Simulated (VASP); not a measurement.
Write the native input for VASP 6.6.1 that does the following.

| Quantity | Value |
| --- | --- |
| Task | single point |
| Functional | LDA |
| Potentials or basis | VASP PAW LDA potentials, release 64 (Ga_d, N, Y_sv) |
| Cutoff | 520 eV |
| k mesh | 1 × 1 × 1, shifted |
| Occupations | fermi-dirac, width 0.01 eV |
| Spin | collinear spin |
| Fixed moment | 1 μB |
| Dipole correction | no |
| Further INCAR settings | LREAL = Auto; ALGO = Normal; EDIFF = 1e-06; NBANDS = 166 |

The structure of YGa15N15 (a cell with a defect) lies in POSCAR:

```
YGa15N15
1.0
    6.4372426900      0.0000000000      0.0000000000
   -3.2186213500      5.5748157000      0.0000000000
    0.0000000000      0.0000000000     10.4870679900
Ga N Y
15 15 1
Direct
    0.3339422900      0.1702162600      0.2475315100
    0.1669734300      0.3375543600      0.4951914500
    0.3453960600      0.1699281500      0.7531169400
    0.1689966200      0.3416400000      0.9994110200
    0.3335797500      0.6705664400      0.2487347800
    0.1604309900      0.8418912500      0.4977457800
    0.3321022300      0.6728523400      0.7462773100
    0.1668442600      0.8377433000      1.0000226700
    0.8362056700      0.1682727400      0.2458451200
    0.8361427900      0.1688401100      0.7577894700
    0.6657774200      0.3388239900      1.0006923900
    0.8336958000      0.6702186100      0.2474705900
    0.6664546400      0.8374525500      0.4951534900
    0.8344616700      0.6586114200      0.7528866800
    0.6627177100      0.8350891400      0.9994355300
    0.1694815400      0.3393570200      0.1860350200
    0.3323988600      0.1708679900      0.9403637900
    0.1673003000      0.3378766000      0.6864829100
    0.3301885700      0.6739087600      0.4375862100
    0.1675346100      0.8367757400      0.1869701400
    0.3325840600      0.6718970000      0.9356279800
    0.1651807700      0.8395172200      0.6864941100
    0.8412390000      0.1637140100      0.4311862600
    0.6682682900      0.3362236100      0.1875673700
    0.8336352800      0.1701951900      0.9417554400
    0.3209807900      0.1701182800      0.4314362600
    0.8316568400      0.6810614300      0.4315884600
    0.6648544100      0.8350765200      0.1860253700
    0.8340706300      0.6723159100      0.9402160400
    0.6672569600      0.8379729600      0.6863849900
    0.6702712300      0.3315351000      0.5297098300
```

These files were run (other wordings do the same):

INCAR

```
SYSTEM = YGa15N15
ALGO = Normal
EDIFF = 1E-6
ENCUT = 520
GGA_COMPAT = .False.
ISIF = 2
ISMEAR = -1
ISPIN = 2
LASPH = .True.
LCHARG = .False.
LMAXMIX = 4
LORBIT = 11
LREAL = Auto
LWAVE = .False.
MAGMOM = 0 0 0.06 0 0 0 0 0 0 0 0 0 0 0.06 0 0 0.03 0.06 0 0 0 0.03 0 0 0 0 0 0 0.02 0.06 0.05
NBANDS = 166
NELM = 200
NUPDOWN = 1.0
PREC = Accurate
SIGMA = 0.01
```

KPOINTS

```
Automatic mesh
0
Gamma
  1 1 1
  0.25 0.25 0.25
```

Potentials or basis: VASP PAW LDA potentials, release 64 (Ga_d, N, Y_sv).

Command:

```sh
$ cat potpaw_LDA.64/Ga_d/POTCAR potpaw_LDA.64/N/POTCAR potpaw_LDA.64/Y_sv/POTCAR > POTCAR
$ mpirun -np 1 vasp_std > vasp.out
```

Results of the run:

| Property | Result |
| --- | --- |
| Pressure | -6.8 GPa |
| Largest force | 0.642 eV/Å |
| Net moment | 1.00 μB per cell |
| Site moments | Ga +0.00, +0.12, -0.00, +0.10 (each value once); N +0.00, +0.01, +0.04, -0.00, +0.05 (each value once); Y +0.17 μB |
| Valence electrons inside the program's atomic spheres | Ga 11.86, 11.87, 11.75, 11.85, 11.84, 11.83, 11.77 (each value once); N 3.67, 3.63, 3.66, 3.72, 3.71 (each value once); Y 10.22 |

Caveat: the k points lie up to 0.56 Å⁻¹ apart; the total moment is fixed, so each spin has its own Fermi level and the state may be an excited one.

Wall time 48 min on 1 thread of Intel Xeon 8259CL, with other jobs on the host, peak memory 0.7 GiB.
